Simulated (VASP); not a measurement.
# Os (P6_3/mmc) in VASP: notebook

The runs below take Os through relaxation of volume and atoms at fixed shape, single point, with LDA.

All numbers are computed with VASP 6.6.1; they aren't measurements. Logs are shortened: lines on timing, memory, paths and dates and some standing lists are left out, and cuts for length are marked.

### 1 The cell of the first run

The structure is hexagonal, space group P6_3/mmc (No. 194). Conventional cell: a = 2.734 Å, b = 2.734 Å, c = 4.320 Å, α = 90.00°, β = 90.00°, γ = 120.00°. Os (site symmetry -6m2) has 12 Os at 2.68 to 2.73 Å within 3.5 Å.

### 2 Relaxation of volume and atoms at fixed shape, LDA

The input, INCAR:

```
SYSTEM = Os
PREC     = Accurate       ! precision mode
ENCUT    = 600            ! plane-wave cutoff, eV
EDIFF    = 1E-7           ! SCF threshold, eV
ISMEAR   = -1             ! smearing method
SIGMA    = 0.1            ! smearing width, eV
LREAL    = .FALSE.        ! projectors in reciprocal space
LASPH    = .TRUE.         ! aspherical terms in the spheres
NELM     = 120            ! most SCF steps
ALGO     = Normal         ! electronic algorithm
ISIF     = 8              ! what is computed and relaxed
LWAVE    = .FALSE.        ! write WAVECAR
LCHARG   = .FALSE.        ! write CHGCAR
GGA      = CA             ! functional
IBRION   = 2              ! ionic algorithm
NSW      = 80             ! ionic steps
EDIFFG   = -0.02          ! ionic threshold
GGA_COMPAT= .FALSE.      
NELMIN   = 4
```

The input, KPOINTS:

```
Automatic mesh
0
G
  9 9 5
  0 0 0
```

The input, POSCAR:

```
Os
1.0
    2.7341000000      0.0000000000      0.0000000000
   -1.3670500000      2.3678000000      0.0000000000
    0.0000000000      0.0000000000      4.3197000000
Os
2
Direct
    0.3333333333      0.6666666667      0.2500000000
    0.6666666667      0.3333333333      0.7500000000
```

Potentials or basis: VASP PAW LDA potentials, release 64 (Os).

On the command line:

```sh
cat potpaw_LDA.64/Os/POTCAR > POTCAR
mpirun -np 1 vasp_std > vasp.out
```

OUTCAR:

```text
SYSTEM = Os
   PREC = Accurate
   ENCUT = 600
   EDIFF = 1E-7
   ISMEAR = -1
   LREAL = .FALSE.
   LASPH = .TRUE.
   NELM = 120
   ISIF = 8
   GGA = CA
   IBRION = 2
   NSW = 80
   EDIFFG = -0.02
   NELMIN = 4

 ion  position               nearest neighbor table
   1  0.333  0.667  0.250-   2 2.68   2 2.68   2 2.68   2 2.68   2 2.68   2 2.68
   2  0.667  0.333  0.750-   1 2.68   1 2.68   1 2.68   1 2.68   1 2.68   1 2.68

  LATTYP: Found a hexagonal cell.
 ALAT       =     2.7341000000
 C/A-ratio  =     1.5799348963

  Lattice vectors:

 A1 = (   2.7341000000,   0.0000000000,   0.0000000000)
 A2 = (  -1.3670500000,   2.3678000000,   0.0000000000)
 A3 = (   0.0000000000,   0.0000000000,   4.3197000000)

Analysis of symmetry for initial positions (statically):
=====================================================================
 Subroutine PRICEL returns:
 Original cell was already a primitive cell.

 Routine SETGRP: Setting up the symmetry group for a
 hexagonal supercell.

 Subroutine GETGRP returns: Found 24 space group operations
 (whereof 12 operations were pure point group operations)
 out of a pool of 24 trial point group operations.

The static configuration has the point symmetry D_3d.
 The point group associated with its full space group is D_6h.

Analysis of symmetry for dynamics (positions and initial velocities):
=====================================================================
 Subroutine PRICEL returns:
 Original cell was already a primitive cell.

 Routine SETGRP: Setting up the symmetry group for a
 hexagonal supercell.

 Subroutine GETGRP returns: Found 24 space group operations
 (whereof 12 operations were pure point group operations)
 out of a pool of 24 trial point group operations.

The dynamic configuration has the point symmetry D_3d.
 The point group associated with its full space group is D_6h.

 Subroutine INISYM returns: Found 24 space group operations
 (whereof 12 operations are pure point group operations),
 and found     1 'primitive' translations

----------------------------------------------------------------------------------------

                                     Primitive cell

  volume of cell :      27.9649

  direct lattice vectors                    reciprocal lattice vectors
     2.734100000  0.000000000  0.000000000     0.365751070  0.211166484  0.000000000
    -1.367050000  2.367800000  0.000000000     0.000000000  0.422332967  0.000000000
     0.000000000  0.000000000  4.319700000     0.000000000  0.000000000  0.231497558

  length of vectors
     2.734100000  2.734099951  4.319700000     0.422332960  0.422332967  0.231497558

  position of ions in fractional coordinates (direct lattice)
     0.333333333  0.666666667  0.250000000
     0.666666667  0.333333333  0.750000000

  ion indices of the primitive-cell ions
   primitive index   ion index
                 1           1
                 2           2

----------------------------------------------------------------------------------------

 KPOINTS: Automatic mesh

Automatic generation of k-mesh.
 Grid dimensions read from file:
 generate k-points for:    9    9    5

 Generating k-lattice:

  Cartesian coordinates                     Fractional coordinates (reciprocal lattice)
     0.040639008  0.023462943  0.000000000     0.111111111 -0.000000000  0.000000000
     0.000000000  0.046925885  0.000000000     0.000000000  0.111111111  0.000000000
     0.000000000  0.000000000  0.046299512     0.000000000  0.000000000  0.200000000

  Length of vectors
     0.046925884  0.046925885  0.046299512

  Shift w.r.t. Gamma in fractional coordinates (k-lattice)
     0.000000000  0.000000000  0.000000000

 Subroutine IBZKPT returns following result:
 ===========================================

 Found     36 irreducible k-points:

 Following reciprocal coordinates:
            Coordinates               Weight
  0.000000  0.000000  0.000000      1.000000
  0.111111  0.000000  0.000000      6.000000
  0.222222  0.000000  0.000000      6.000000
  0.333333  0.000000  0.000000      6.000000
  0.444444  0.000000  0.000000      6.000000
  0.111111  0.111111  0.000000      6.000000
[... 16 lines left out ...]
  0.333333  0.222222  0.200000     24.000000
  0.333333  0.333333  0.200000      4.000000
 [... further k-points ...]
   k-points           NKPTS =     36   k-points in BZ     NKDIM =     36   number of bands    NBANDS=     12
   number of dos      NEDOS =    301   number of ions     NIONS =      2
   total plane-waves  NPLWV =  20736
   dimension x,y,z NGX =    24 NGY =   24 NGZ =   36
   dimension x,y,z NGXF=    48 NGYF=   48 NGZF=   72
   ions per type =               2
   NGX,Y,Z   is equivalent  to a cutoff of  14.59, 14.59, 13.85 a.u.
   NGXF,Y,Z  is equivalent  to a cutoff of  29.19, 29.19, 27.71 a.u.
 SYSTEM =  Os
   PREC   = accura    normal or accurate (medium, high low for compatibility)
   ISTART =      0    job   : 0-new  1-cont  2-samecut
   ICHARG =      2    charge: 1-file 2-atom 10-const
   ISPIN  =      1    spin polarized calculation?
   LNONCOLLINEAR =      F non collinear calculations
   LSORBIT =      F    spin-orbit coupling
   LASPH  =      T    aspherical Exc in radial PAW
   ENCUT  =  600.0 eV  44.10 Ry    6.64 a.u.   5.46  5.46  8.63*2*pi/ulx,y,z
   NELM   =    120;   NELMIN=  4; NELMDL= -5     # of ELM steps
   EDIFF  = 0.1E-06   stopping-criterion for ELM
   LREAL  =      F    real-space projection
   EDIFFG = -.2E-01   stopping-criterion for IOM
   NSW    =     80    number of steps for IOM
   IBRION =      2    ionic relax: 0-MD 1-quasi-New 2-CG
   NFREE  =      1    steps in history (QN), initial steepest desc. (CG)
   ISIF   =      8    stress and relaxation
   ISYM   =      2    0-nonsym 1-usesym 2-fastsym
   POTIM  = 0.5000    time-step for ionic-motion
   TEBEG  =    0.0;   TEEND  =   0.0 temperature during run
   PSTRESS=    0.0 pullay stress
   NELECT =      16.0000    total number of electrons
   NUPDOWN=      -1.0000    fix difference up-down
   EMIN   =  10.00;   EMAX   =-10.00  energy-range for DOS
   EFERMI =   0.00;   METHOD = LEGACY
   ISMEAR =    -1;   SIGMA  =   0.10  broadening in eV -4-tet -1-fermi 0-gaus
   EFERMI_NEDOS =   21; number of points for ismear=-14 and -15
   IALGO  =     38    algorithm
   IMIX   =      4    mixing-type and parameters
     AMIX     =   0.40;   BMIX     =  1.00
     AMIX_MAG =   1.60;   BMIX_MAG =  1.00
  volume/ion in A,a.u.               =      13.98        94.36
  Fermi-wavevector in a.u.,A,eV,Ry     =   1.359076  2.568282 25.131162  1.847088
  Thomas-Fermi vector in A             =   2.485855
   LORBIT       =      0    0 simple, 1 ext, 2 COOP (PROOUT), +10 PAW based schemes
   GGA     = CA    functional components
   LHFCALC =     F    Hartree Fock is set to
   AEXX    =    0.0000 exact exchange contribution
   IVDW    =     0    specifies the selected vdW correction
   LEPSILON=     F    determine dielectric tensor
   LRPA    =     F    only Hartree local field effects (RPA)
 conjugate gradient relaxation of ions
 non-spin polarized calculation
  energy-cutoff  :      600.00
  volume of cell :       27.96
 maximum number of plane-waves:       965
 NGX is ok and might be reduce to    24

--------------------------------------- Ionic step        1  -------------------------------------------

 number of electron      16.0000001 magnetization

 Free energy of the ion-electron system (eV)
  ---------------------------------------------------
  ext. energy  EPLUGINS =         0.00000000
  ---------------------------------------------------
  free energy    TOTEN  =       -25.34354233 eV

  energy without entropy =      -25.30816389  energy(sigma->0) =      -25.32585311

------------------------ aborting loop because EDIFF is reached ----------------------------------------

  FORCE on cell =-STRESS in cart. coord.  units (eV):
  Direction    XX          YY          ZZ          XY          YZ          ZX
  --------------------------------------------------------------------------------------
  -------------------------------------------------------------------------------------
  Total       -1.3747590     -1.3747590     -1.4050934     -0.0000000      0.0000000      0.0000000
  in kB      -78.7633472    -78.7633435    -80.5012798     -0.0000000      0.0000000      0.0000000
  external PRESSURE =     -79.3426568 kB  Pullay stress =       0.0000000 kB
[... 21 lines left out ...]
  energy  without entropy=      -25.3081638904  energy(sigma->0) =      -25.32585311

--------------------------------------- Ionic step        2  -------------------------------------------

 number of electron      16.0000000 magnetization

 E-fermi :  11.2575     XC(G=0): -14.7612

 val. band max:       11.1170981450   @ k =   0.4444   0.1111   0.4000
 cond. band min:      11.2645873281   @ k =   0.0000   0.0000   0.0000
 fundamental gap:      0.1474891831
 Fermi energy:        11.2574787490

 k-point     1 :       0.0000    0.0000    0.0000
  band No.  band energies     occupation
      1      -0.7550      2.00000
      2       2.2524      2.00000
      3       7.4649      2.00000
      4       7.4649      2.00000
      5       7.7792      2.00000
      6       8.4598      2.00000
      7       8.4598      2.00000
      8       9.2357      2.00000
      9       9.2357      2.00000
     10      11.2646      0.96447
     11      13.0097      0.00000
     12      13.0097      0.00000
[... 414 lines left out ...]
  energy  without entropy=      -25.3217781164  energy(sigma->0) =      -25.33901068

--------------------------------------- Ionic step        4  -------------------------------------------

 number of electron      16.0000001 magnetization

 Free energy of the ion-electron system (eV)
  ---------------------------------------------------
  ext. energy  EPLUGINS =         0.00000000
  ---------------------------------------------------
  free energy    TOTEN  =       -25.35626369 eV

  energy without entropy =      -25.32183186  energy(sigma->0) =      -25.33904778

 E-fermi :   9.8459     XC(G=0): -14.2837

 val. band max:        9.8298376024   @ k =   0.0000   0.0000   0.0000
 cond. band min:       9.8694365947   @ k =   0.1111   0.1111   0.4000
 fundamental gap:      0.0395989923
 Fermi energy:         9.8458802653

 k-point     1 :       0.0000    0.0000    0.0000
  band No.  band energies     occupation
      1      -1.3566      2.00000
      2       1.7368      2.00000
      3       6.5232      2.00000
      4       6.5232      2.00000
      5       6.7902      2.00000
      6       7.3886      2.00000
      7       7.3886      2.00000
      8       8.0727      2.00000
      9       8.0727      2.00000
     10       9.8298      1.08004
     11      11.4133      0.00000
     12      11.4133      0.00000
[... 374 lines left out ...]
  FREE ENERGIE OF THE ION-ELECTRON SYSTEM (eV)
  ---------------------------------------------------
  free  energy   TOTEN  =       -25.3562636895 eV

  energy  without entropy=      -25.3218318623  energy(sigma->0) =      -25.33904778

 reached required accuracy - stopping structural energy minimisation
```

Run time: 49 s. Hardware: 1 thread of Intel Xeon 8481C, shared host; peak memory 0.15 GiB.

What came out:

| Property | Result |
| --- | --- |
| Free energy | -25.3563 eV |
| Relaxed volume | 13.73 Å³/atom |
| Relaxed cell | a = 2.718 Å, b = 2.718 Å, c = 4.294 Å, α = 90.00°, β = 90.00°, γ = 120.00° |
| Space group after relaxing (to 0.1 Å) | P6_3/mmc (No. 194) |
| Energy gained by relaxing | 6.4 meV/atom |
| Ionic steps | 4 |
| Pressure after relaxing | 0.0 GPa |
| Band gap on the k mesh | zero (bands 8 and 9 overlap by 3.95 eV) |

Stress tensor (GPa, compression positive):
```
-0.17  0.00  0.00
 0.00 -0.17  0.00
 0.00  0.00  0.22
```

Step by step:
```csv
step,energy change (eV),largest force (eV/Å),pressure (GPa),volume (Å³)
1,0.0000,0.0000,-7.93,27.96
2,0.2829,0.0000,46.57,25.25
3,-0.0127,0.0000,-0.34,27.48
4,-0.0127,0.0000,-0.04,27.46
```

Final structure:
```
CELL_PARAMETERS angstrom
2.71762 0.00000 0.00000
-1.35881 2.35353 0.00000
0.00000 0.00000 4.29366
ATOMIC_POSITIONS crystal
Os 0.33333 0.66667 0.25000
Os 0.66667 0.33333 0.75000
```

Levels at points of the mesh, in eV from the Fermi level:
| k point | band 4 | band 5 | band 6 | band 7 | band 8 | band 9 | band 10 | band 11 | band 12 |
| --- | --- | --- | --- | --- | --- | --- | --- | --- | --- |
| (0.00, 0.00, 0.00) | -3.32 | -3.06 | -2.46 | -2.46 | -1.77 | -1.77 | -0.02 | 1.57 | 1.57 |

Caveat: spin-orbit coupling is left out, which moves the levels of the heavy elements.

### 3 Single point, LDA

This run uses another cell than the first one, of 13.69 Å³/atom.

The input, INCAR:

```
ALGO     = Normal         # electronic algorithm
EDIFF    = 1E-6           # SCF threshold, eV
ENCUT    = 600            # plane-wave cutoff, eV
GGA_COMPAT= F            
ISIF     = 2              # what is computed and relaxed
ISMEAR   = -1             # smearing method
LASPH    = T              # aspherical terms in the spheres
LCHARG   = F              # write CHGCAR
LREAL    = F              # projectors in reciprocal space
LWAVE    = F              # write WAVECAR
NBANDS   = 15             # bands
NELM     = 120            # most SCF steps
PREC     = Accurate       # precision mode
SIGMA    = 0.1            # smearing width, eV
```

The input, KPOINTS:

```
k-points
0
Gamma
  9 9 5
```

The input, POSCAR:

```
Os
1.0
    2.7149397475      0.0000000000      0.0000000000
   -1.3574698737      2.3512067911      0.0000000000
    0.0000000000      0.0000000000      4.2894280996
Os
2
Direct
    0.3333333333      0.6666666667      0.2500000000
    0.6666666667      0.3333333333      0.7500000000
```

Potentials or basis: VASP PAW LDA potentials, release 64 (Os).

On the command line:

```sh
cat potpaw_LDA.64/Os/POTCAR > POTCAR
mpirun -np 1 vasp_std > vasp.out
```

It used 9.9 s of CPU time on 1 thread of Intel Xeon 8481C, on a shared host.

Results (log left out):

```
Free energy            : -25.3557 eV
Pressure               : 1.3 GPa
Band gap on the k mesh : zero (bands 8 and 9 overlap by 3.97 eV)
```

Stress tensor (GPa, compression positive):
```
1.14 0.00 0.00
0.00 1.14 0.00
0.00 0.00 1.61
```

Levels at points of the mesh, in eV from the Fermi level:
```tsv
k point	band 4	band 5	band 6	band 7	band 8	band 9	band 10	band 11	band 12	band 13
(0.00, 0.00, 0.00)	-3.34	-3.07	-2.47	-2.47	-1.78	-1.78	-0.02	1.57	1.57	9.18
```

Caveat: spin-orbit coupling is left out, which moves the levels of the heavy elements.

The gap in the log of VASP goes by the Fermi energy; the results here count the filled bands.